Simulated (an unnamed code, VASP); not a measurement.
## InP in VASP and in the unnamed code

INCAR

```
PREC = Accurate
ENCUT = 520
EDIFF = 1E-6
ISMEAR = 0
SIGMA = 0.15
LREAL = False
LASPH = True
NELM = 80
ALGO = Normal
ISIF = 2
LWAVE = False
LCHARG = True
GGA = PE
LELF = True
LVHAR = True
NBANDS = 16
```

KPOINTS

```
regular mesh
0
Gamma
  18 18 18
```

POSCAR

```
InP
1.0
    0.0000000000      2.9179484727      2.6961971315
    2.6963356396      0.0000000000      2.6961971315
    2.6963356396      2.9179484727      0.0000000000
In P
1 1
Direct
    0.0000000000      0.0000000000      0.0000000000
    0.5000000000      0.5000000000      0.5000000000
```

Input for the unnamed code:

```yaml
crystal:
  lattice:
    - [0.0, 2.9179484727, 2.6961971315]
    - [2.6963356396, 0.0, 2.6961971315]
    - [2.6963356396, 2.9179484727, 0.0]
  atoms:
    - { symbol: In, position: [0.0, 0.0, 0.0] }
    - { symbol: P, position: [0.5, 0.5, 0.5] }
basis:
  ecutwfc: 420
kpoints:
  mp_grid: { grid: [18, 18, 18] }
hamiltonian:
  xc: pbe
scf:
  occupations: { method: gaussian, width: 0.15 }
output:
  forces: true
  stress: true
  eigenvalues: true
```

Change from the starting cell: strain +e along x and -e along y -0.0400, strain +e along z and -e/2 along x and y -0.0267.

Alike in both runs: task single point; functional PBE; k mesh 18 × 18 × 18; occupations gaussian, width 0.15 eV; no spin polarisation.

```csv
,VASP,unnamed code
version,VASP 6.6.1,unnamed code
potentials or method,"VASP PAW PBE potentials, release 64 (In_d, P)","scalar-relativistic, plane waves, PAW"
plane-wave cutoff (eV),520,420
valence electrons in the cell,18,18
```

VASP gave:

| Item | Value |
| --- | --- |
| gap on the k mesh at the Fermi level (eV) | none |
| pressure (GPa) | 1.0 |
| traceless stress, the component that is largest in VASP (GPa) | -4.79 |

Q: What did the unnamed code give for the same quantities?

A: gap on the k mesh at the Fermi level (eV): none; pressure (GPa): 1.0; traceless stress, the component that is largest in VASP (GPa): -4.82.

A gap of «none» marks a metal or a gap that the smearing closes.

How long it took:

|  | VASP | unnamed code |
| --- | --- | --- |
| wall time | not given | 14 s |
| run on | 1 core | 1 thread |
| processor | Intel Xeon Platinum 8488C (Sapphire Rapids) | Intel Xeon 6975P-C (Granite Rapids) |
| launch command | `mpirun -np 1 vasp_std > vasp.out` | `dft run input.yaml --threads 1 --pin off --max-ram 2048MiB --backend cpu --events-out ev --progress --plain --runs-dir out` |

Each run was timed once on a shared host, so it is rough. A time includes anything else that the run computed. The unnamed code was a development build. These times show the scale of the cost.
